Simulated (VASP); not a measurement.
# KBr in VASP: notebook

Runs on KBr. Level: PBE. Tasks: relaxation of cell and atoms, single point.

Everything below comes from runs of VASP 6.6.1. Logs are shortened: lines on timing, memory, paths and dates and some standing lists are left out, and cuts for length are marked.

### Step 1. The cell of the first run

It takes space group Fm-3m (No. 225, cubic). Conventional cell: a = 6.582 Å, b = 6.582 Å, c = 6.582 Å, α = 90.00°, β = 90.00°, γ = 90.00°. K (site symmetry m-3m) has 6 Br at 3.29 Å within 4.3 Å. Within 4.3 Å of Br (site symmetry m-3m) lie 6 K at 3.29 Å.

The cell was generated, and may not be a known phase.

### Step 2. Relaxation of cell and atoms, PBE

INCAR reads:

```
PREC = Accurate
ENCUT = 500
EDIFF = 1E-7
ISMEAR = 0
SIGMA = 0.15
LREAL = F
LASPH = T
NELM = 120
ALGO = Normal
ISIF = 3
LWAVE = F
LCHARG = F
GGA = PE
IBRION = 2
NSW = 36
EDIFFG = -0.08
GGA_COMPAT = F
NELMIN = 4
```

KPOINTS reads:

```
regular mesh
0
Gamma
  4 4 4
```

POSCAR reads:

```
KBr
1.0
    0.0000000000      3.2909598100      3.2909598100
    3.2909598100      0.0000000000      3.2909598100
    3.2909598100      3.2909598100      0.0000000000
K Br
1 1
Direct
    0.5000000000      0.5000000000      0.5000000000
    0.0000000000      0.0000000000      0.0000000000
```

Potentials or basis: VASP PAW PBE potentials, release 64 (K_sv, Br).

Command:

```
cat potpaw_PBE.64/K_sv/POTCAR potpaw_PBE.64/Br/POTCAR > POTCAR
mpirun -np 1 vasp_std > vasp.out
```

OUTCAR:

```text
PREC = Accurate
   ENCUT = 500
   EDIFF = 1E-7
   ISMEAR = 0
   LREAL = F
   LASPH = T
   NELM = 120
   ISIF = 3
   GGA = PE
   IBRION = 2
   NSW = 36
   EDIFFG = -0.08
   NELMIN = 4

 ion  position               nearest neighbor table
   1  0.500  0.500  0.500-   2 3.29   2 3.29   2 3.29   2 3.29   2 3.29   2 3.29
   2  0.000  0.000  0.000-   1 3.29   1 3.29   1 3.29   1 3.29   1 3.29   1 3.29

  LATTYP: Found a face centered cubic cell.
 ALAT       =     6.5819196200

  Lattice vectors:

 A1 = (   0.0000000000,   3.2909598100,   3.2909598100)
 A2 = (   3.2909598100,   0.0000000000,   3.2909598100)
 A3 = (   3.2909598100,   3.2909598100,   0.0000000000)

Analysis of symmetry for initial positions (statically):
=====================================================================
 Subroutine PRICEL returns:
 Original cell was already a primitive cell.

 Routine SETGRP: Setting up the symmetry group for a
 face centered cubic supercell.

 Subroutine GETGRP returns: Found 48 space group operations
 (whereof 48 operations were pure point group operations)
 out of a pool of 48 trial point group operations.

The static configuration has the point symmetry O_h .

Analysis of symmetry for dynamics (positions and initial velocities):
=====================================================================
 Subroutine PRICEL returns:
 Original cell was already a primitive cell.

 Routine SETGRP: Setting up the symmetry group for a
 face centered cubic supercell.

 Subroutine GETGRP returns: Found 48 space group operations
 (whereof 48 operations were pure point group operations)
 out of a pool of 48 trial point group operations.

The dynamic configuration has the point symmetry O_h .

 Subroutine INISYM returns: Found 48 space group operations
 (whereof 48 operations are pure point group operations),
 and found     1 'primitive' translations

----------------------------------------------------------------------------------------

                                     Primitive cell

  volume of cell :      71.2849

  direct lattice vectors                    reciprocal lattice vectors
     0.000000000  3.290959810  3.290959810    -0.151931360  0.151931360  0.151931360
     3.290959810  0.000000000  3.290959810     0.151931360 -0.151931360  0.151931360
     3.290959810  3.290959810  0.000000000     0.151931360  0.151931360 -0.151931360

  length of vectors
     4.654119997  4.654119997  4.654119997     0.263152835  0.263152835  0.263152835

  position of ions in fractional coordinates (direct lattice)
     0.500000000  0.500000000  0.500000000
     0.000000000  0.000000000  0.000000000

  ion indices of the primitive-cell ions
   primitive index   ion index
                 1           1
                 2           2

----------------------------------------------------------------------------------------

 KPOINTS: regular mesh

Automatic generation of k-mesh.
 Grid dimensions read from file:
 generate k-points for:    4    4    4

 Generating k-lattice:

  Cartesian coordinates                     Fractional coordinates (reciprocal lattice)
    -0.037982840  0.037982840  0.037982840     0.250000000  0.000000000  0.000000000
     0.037982840 -0.037982840  0.037982840     0.000000000  0.250000000  0.000000000
     0.037982840  0.037982840 -0.037982840     0.000000000  0.000000000  0.250000000

  Length of vectors
     0.065788209  0.065788209  0.065788209

  Shift w.r.t. Gamma in fractional coordinates (k-lattice)
     0.000000000  0.000000000  0.000000000

 Subroutine IBZKPT returns following result:
 ===========================================

 Found      8 irreducible k-points:

 Following reciprocal coordinates:
            Coordinates               Weight
  0.000000  0.000000  0.000000      1.000000
  0.250000  0.000000  0.000000      8.000000
  0.500000  0.000000  0.000000      4.000000
  0.250000  0.250000  0.000000      6.000000
  0.500000  0.250000  0.000000     24.000000
 -0.250000  0.250000  0.000000     12.000000
  0.500000  0.500000  0.000000      3.000000
 -0.250000  0.500000  0.250000      6.000000
   k-points           NKPTS =      8   k-points in BZ     NKDIM =      8   number of bands    NBANDS=     12
   number of dos      NEDOS =    301   number of ions     NIONS =      2
   total plane-waves  NPLWV =  46656
   dimension x,y,z NGX =    36 NGY =   36 NGZ =   36
   dimension x,y,z NGXF=    72 NGYF=   72 NGZF=   72
   ions per type =               1   1
   NGX,Y,Z   is equivalent  to a cutoff of  12.86, 12.86, 12.86 a.u.
   NGXF,Y,Z  is equivalent  to a cutoff of  25.72, 25.72, 25.72 a.u.
 SYSTEM =  unknown system
   PREC   = accura    normal or accurate (medium, high low for compatibility)
   ISTART =      0    job   : 0-new  1-cont  2-samecut
   ICHARG =      2    charge: 1-file 2-atom 10-const
   ISPIN  =      1    spin polarized calculation?
   LNONCOLLINEAR =      F non collinear calculations
   LSORBIT =      F    spin-orbit coupling
   LASPH  =      T    aspherical Exc in radial PAW
   ENCUT  =  500.0 eV  36.75 Ry    6.06 a.u.   8.49  8.49  8.49*2*pi/ulx,y,z
   NELM   =    120;   NELMIN=  4; NELMDL= -5     # of ELM steps
   EDIFF  = 0.1E-06   stopping-criterion for ELM
   LREAL  =      F    real-space projection
   EDIFFG = -.8E-01   stopping-criterion for IOM
   NSW    =     36    number of steps for IOM
   IBRION =      2    ionic relax: 0-MD 1-quasi-New 2-CG
   NFREE  =      1    steps in history (QN), initial steepest desc. (CG)
   ISIF   =      3    stress and relaxation
   ISYM   =      2    0-nonsym 1-usesym 2-fastsym
   POTIM  = 0.5000    time-step for ionic-motion
   TEBEG  =    0.0;   TEEND  =   0.0 temperature during run
   PSTRESS=    0.0 pullay stress
   NELECT =      16.0000    total number of electrons
   NUPDOWN=      -1.0000    fix difference up-down
   EMIN   =  10.00;   EMAX   =-10.00  energy-range for DOS
   EFERMI =   0.00;   METHOD = LEGACY
   ISMEAR =     0;   SIGMA  =   0.15  broadening in eV -4-tet -1-fermi 0-gaus
   EFERMI_NEDOS =   21; number of points for ismear=-14 and -15
   IALGO  =     38    algorithm
   IMIX   =      4    mixing-type and parameters
     AMIX     =   0.40;   BMIX     =  1.00
     AMIX_MAG =   1.60;   BMIX_MAG =  1.00
  volume/ion in A,a.u.               =      35.64       240.53
  Fermi-wavevector in a.u.,A,eV,Ry     =   0.994906  1.880101 13.467575  0.989839
  Thomas-Fermi vector in A             =   2.126890
   LORBIT       =      0    0 simple, 1 ext, 2 COOP (PROOUT), +10 PAW based schemes
   GGA     = PE    functional components
   LHFCALC =     F    Hartree Fock is set to
   AEXX    =    0.0000 exact exchange contribution
   IVDW    =     0    specifies the selected vdW correction
   LEPSILON=     F    determine dielectric tensor
   LRPA    =     F    only Hartree local field effects (RPA)
 conjugate gradient relaxation of ions
 non-spin polarized calculation
 Gauss-broadening in eV      SIGMA  =   0.15
  energy-cutoff  :      500.00
  volume of cell :       71.28
 maximum number of plane-waves:      1837
 NGX is ok and might be reduce to    36

--------------------------------------- Ionic step        1  -------------------------------------------

 number of electron      15.9999998 magnetization

 Free energy of the ion-electron system (eV)
  ---------------------------------------------------
  ext. energy  EPLUGINS =         0.00000000
  ---------------------------------------------------
  free energy    TOTEN  =        -6.21145090 eV

  energy without entropy =       -6.21145090  energy(sigma->0) =       -6.21145090

------------------------ aborting loop because EDIFF is reached ----------------------------------------

  FORCE on cell =-STRESS in cart. coord.  units (eV):
  Direction    XX          YY          ZZ          XY          YZ          ZX
  --------------------------------------------------------------------------------------
  -------------------------------------------------------------------------------------
  Total        0.3990925      0.3990925      0.3990925      0.0000000      0.0000000     -0.0000000
  in kB        8.9698752      8.9698752      8.9698752      0.0000000      0.0000000     -0.0000000
  external PRESSURE =       8.9698752 kB  Pullay stress =       0.0000000 kB

 VOLUME and BASIS-vectors are now :
 -----------------------------------------------------------------------------
  energy-cutoff  :      500.00
  volume of cell :       71.28
      direct lattice vectors                 reciprocal lattice vectors
     0.000000000  3.290959810  3.290959810    -0.151931360  0.151931360  0.151931360
     3.290959810  0.000000000  3.290959810     0.151931360 -0.151931360  0.151931360
     3.290959810  3.290959810  0.000000000     0.151931360  0.151931360 -0.151931360
[... 37 lines left out ...]
 POSITION                                       TOTAL-FORCE (eV/Angst)
 -----------------------------------------------------------------------------------
      3.32264      3.32264      3.32264        -0.000000      0.000000      0.000000
      0.00000      3.32264      3.32264         0.000000     -0.000000     -0.000000
 -----------------------------------------------------------------------------------
    total drift:                               -0.000000      0.000000      0.000000

  FREE ENERGIE OF THE ION-ELECTRON SYSTEM (eV)
  ---------------------------------------------------
  free  energy   TOTEN  =        -6.2199176145 eV

  energy  without entropy=       -6.2199176145  energy(sigma->0) =       -6.21991761

--------------------------------------- Ionic step        3  -------------------------------------------

 number of electron      16.0000001 magnetization

 Free energy of the ion-electron system (eV)
  ---------------------------------------------------
  ext. energy  EPLUGINS =         0.00000000
  ---------------------------------------------------
  free energy    TOTEN  =        -6.22264076 eV

  energy without entropy =       -6.22264076  energy(sigma->0) =       -6.22264076

 E-fermi :  -1.1720     XC(G=0):  -7.1644

 val. band max:       -1.9386264013   @ k =   0.0000   0.0000   0.0000
 cond. band min:       2.3589753520   @ k =   0.0000   0.0000   0.0000
 fundamental gap:      4.2976017533
 Fermi energy:        -1.1719749011

 k-point     1 :       0.0000    0.0000    0.0000
  band No.  band energies     occupation
      1     -29.8358      2.00000
      2     -14.1703      2.00000
      3     -13.3087      2.00000
      4     -13.3087      2.00000
      5     -13.3087      2.00000
      6      -1.9386      2.00000
      7      -1.9386      2.00000
      8      -1.9386      2.00000
      9       2.3590      0.00000
     10       5.6488      0.00000
     11       5.6488      0.00000
     12       5.6488      0.00000

 k-point     2 :       0.2500    0.0000    0.0000
  band No.  band energies     occupation
      1     -29.8337      2.00000
      2     -14.2625      2.00000
      3     -13.3111      2.00000
      4     -13.3111      2.00000
      5     -13.1868      2.00000
      6      -2.5521      2.00000
      7      -2.0904      2.00000
      8      -2.0904      2.00000
      9       3.5670      0.00000
     10       5.4912      0.00000
     11       6.3155      0.00000
     12       6.3155      0.00000
[... 110 lines left out ...]
 POSITION                                       TOTAL-FORCE (eV/Angst)
 -----------------------------------------------------------------------------------
      3.35787      3.35787      3.35787         0.000000     -0.000000     -0.000000
      0.00000      0.00000      0.00000        -0.000000      0.000000      0.000000
 -----------------------------------------------------------------------------------
    total drift:                                0.000000      0.000000      0.000000

  FREE ENERGIE OF THE ION-ELECTRON SYSTEM (eV)
  ---------------------------------------------------
  free  energy   TOTEN  =        -6.2226407624 eV

  energy  without entropy=       -6.2226407624  energy(sigma->0) =       -6.22264076

 reached required accuracy - stopping structural energy minimisation
```

Run time: 34 s. Hardware: 1 thread of Intel Xeon 6975P-C (Granite Rapids), shared host; peak memory 0.21 GiB.

What came out:

| Property | Result |
| --- | --- |
| Free energy | -6.2226 eV |
| Relaxed volume | 37.86 Å³/atom |
| Relaxed cell | a = 4.749 Å, b = 4.749 Å, c = 4.749 Å, α = 60.00°, β = 60.00°, γ = 60.00° |
| Space group after relaxing (to 0.1 Å) | Fm-3m (No. 225) |
| Energy gained by relaxing | 5.6 meV/atom |
| Ionic steps | 3 |
| Pressure after relaxing | 0.0 GPa |
| Band gap on the k mesh | 4.30 eV |

The path:
```csv
step,energy change (eV),largest force (eV/Å),pressure (GPa),volume (Å³)
1,0.0000,0.0000,0.90,71.28
2,-0.0085,0.0000,0.42,73.36
3,-0.0112,0.0000,-0.04,75.72
```

Final structure:
```
CELL_PARAMETERS angstrom
0.00000 3.35787 3.35787
3.35787 0.00000 3.35787
3.35787 3.35787 0.00000
ATOMIC_POSITIONS crystal
K 0.50000 0.50000 0.50000
Br 0.00000 0.00000 0.00000
```

Levels at points of the mesh, in eV from the valence-band top:
```tsv
k point	band 5	band 6	band 7	band 8	band 9	band 10	band 11	band 12
(0.00, 0.00, 0.00)	-11.37	0.00	0.00	0.00	4.30	7.59	7.59	7.59
(0.50, 0.00, 0.00)	-11.14	-1.08	-0.29	-0.29	6.48	8.03	9.62	9.62
(0.50, 0.50, 0.00)	-11.40	-0.76	-0.27	-0.27	5.92	7.01	9.22	9.28
```

### Step 3. Single point, PBE

This run uses another cell than the first one, of 37.32 Å³/atom.

INCAR reads:

```
ALGO     = Normal         # electronic algorithm
EDIFF    = 1E-6           # SCF threshold, eV
ENCUT    = 500            # plane-wave cutoff, eV
GGA      = PE             # functional
GGA_COMPAT= False        
ISIF     = 2              # what is computed and relaxed
ISMEAR   = 0              # smearing method
LASPH    = True           # aspherical terms in the spheres
LCHARG   = True           # write CHGCAR
LELF     = True           # ELF
LREAL    = False          # projectors in reciprocal space
LVHAR    = True         
LWAVE    = False          # write WAVECAR
NBANDS   = 15             # bands
NELM     = 120            # most SCF steps
PREC     = Accurate       # precision mode
SIGMA    = 0.15           # smearing width, eV
```

KPOINTS reads:

```
k-points
0
Gamma
  4 4 4
```

POSCAR reads:

```
KBr
1.0
    3.2823332381     -3.3159289353     -0.6840454804
    3.2823332381      3.3159289353     -0.6840454804
   -2.5781566413      0.0000000000      3.9658854031
K Br
1 1
Direct
    0.5000000000      0.5000000000      0.5000000000
    0.0000000000      0.0000000000      0.5000000000
```

Potentials or basis: VASP PAW PBE potentials, release 64 (K_sv, Br).

Command:

```
cat potpaw_PBE.64/K_sv/POTCAR potpaw_PBE.64/Br/POTCAR > POTCAR
mpirun -np 1 vasp_std > vasp.out
```

Wall time 32 s (1 thread of Intel Xeon 6975P-C (Granite Rapids), shared host); peak memory 0.21 GiB.

The run converged. Its results:

```yaml
Free_energy: -6.2220 eV
Pressure: 0.2 GPa
Band_gap_on_the_k_mesh: 4.33 eV
```

Stress tensor (GPa, compression positive):
```
 0.07  0.00 -0.03
 0.00  0.39  0.00
-0.03  0.00  0.07
```

Levels at points of the mesh, in eV from the valence-band top:
| k point | band 4 | band 5 | band 6 | band 7 | band 8 | band 9 | band 10 | band 11 | band 12 | band 13 |
| --- | --- | --- | --- | --- | --- | --- | --- | --- | --- | --- |
| (0.00, 0.00, 0.00) | -11.34 | -11.34 | -0.01 | 0.00 | 0.00 | 4.33 | 7.54 | 7.59 | 7.63 | 8.36 |
| (0.50, 0.00, 0.00) | -11.35 | -11.11 | -1.11 | -0.31 | -0.30 | 6.50 | 8.08 | 9.64 | 9.66 | 9.93 |
| (0.50, 0.50, 0.00) | -11.38 | -11.38 | -0.77 | -0.30 | -0.28 | 5.89 | 7.07 | 9.31 | 9.34 | 9.53 |
| (0.00, 0.00, 0.50) | -11.37 | -11.37 | -0.78 | -0.28 | -0.27 | 5.90 | 7.05 | 9.27 | 9.29 | 9.53 |
| (0.50, 0.00, 0.50) | -11.35 | -11.11 | -1.11 | -0.32 | -0.31 | 6.50 | 8.10 | 9.64 | 9.68 | 9.88 |
| (0.50, 0.50, 0.50) | -11.37 | -11.37 | -0.78 | -0.28 | -0.27 | 5.90 | 7.05 | 9.28 | 9.29 | 9.53 |

### Step 4. Single point, PBE

INCAR reads:

```
PREC = Accurate
ENCUT = 500
EDIFF = 1E-6
ISMEAR = 0
SIGMA = 0.15
LREAL = F
LASPH = T
NELM = 120
ALGO = Normal
ISIF = 2
LWAVE = F
LCHARG = T
GGA = PE
LELF = T
LVHAR = T
NBANDS = 33
GGA_COMPAT = F
```

KPOINTS reads:

```
regular mesh
0
Gamma
  3 3 1
```

POSCAR reads:

```
KBr
1.0
    4.7529254606     -0.0000000029      0.0000000000
   -2.3764627278      4.1161541926      0.0000000000
    0.0000000000      0.0000000000     11.4376338369
K Br
3 3
Direct
    0.6524246396      0.6524246396      0.5000000000
    0.3475753604      0.0000000000      0.1666666667
    0.0000000000      0.3475753604      0.8333333333
    0.6781443966      0.6781443966      0.0000000000
    0.3218556034      0.0000000000      0.6666666667
    0.0000000000      0.3218556034      0.3333333333
```

Command:

```
cat potpaw_PBE.64/K_sv/POTCAR potpaw_PBE.64/Br/POTCAR > POTCAR
mpirun -np 1 vasp_std > vasp.out
```

Wall time 48 s (1 thread of Intel Xeon 6975P-C (Granite Rapids), shared host); peak memory 0.3 GiB.

It converged, with:

| Quantity | Value |
| --- | --- |
| Free energy | -18.6523 eV |
| Pressure | 0.2 GPa |
| Largest force | 0.053 eV/Å |
| Band gap on the k mesh | 4.31 eV |

Forces in eV/Å, atoms in the order of the input:
```
K    0.026  0.045  0.000
K   -0.053  0.000  0.000
K    0.026 -0.045  0.000
Br  -0.014 -0.024  0.000
Br   0.027  0.000  0.000
Br  -0.014  0.024  0.000
```

Stress tensor (GPa, compression positive):
```
0.15 0.00 0.00
0.00 0.15 0.00
0.00 0.00 0.31
```

Levels at points of the mesh, in eV from the valence-band top:
| k point | band 22 | band 23 | band 24 | band 25 | band 26 | band 27 |
| --- | --- | --- | --- | --- | --- | --- |
| (0.00, 0.00, 0.00) | -0.04 | -0.04 | 0.00 | 4.31 | 6.06 | 6.06 |

Caveat: the k points lie up to 0.55 Å⁻¹ apart.

### Step 5. Overview

| task | cell | k mesh | gap on the mesh (eV) | pressure (GPa) |
| --- | --- | --- | --- | --- |
| relaxation of cell and atoms | relaxed from a = 4.654 Å, angles 60.0°, 2 atoms, atomic positions A | 4 × 4 × 4 | 4.30 | 0.0 |
| single point | a = 4.716, b = 4.716, c = 4.730 Å, angles 120.1, 120.1, 89.4°, 2 atoms, atomic positions B | 4 × 4 × 4 | 4.33 | 0.2 |
| single point | a = 4.753, b = 4.753, c = 11.438 Å, angles 90.0, 90.0, 120.0°, 6 atoms, atomic positions C | 3 × 3 × 1 | 4.31 | 0.2 |

Alike in all rows: level PBE; potentials or basis VASP PAW PBE potentials, release 64 (K_sv, Br); no spin polarisation; cutoff (eV) 500; smearing gaussian 0.15 eV.

Caveats: some runs use coarse meshes.

Absolute energies hang on the potentials; compare differences alone.
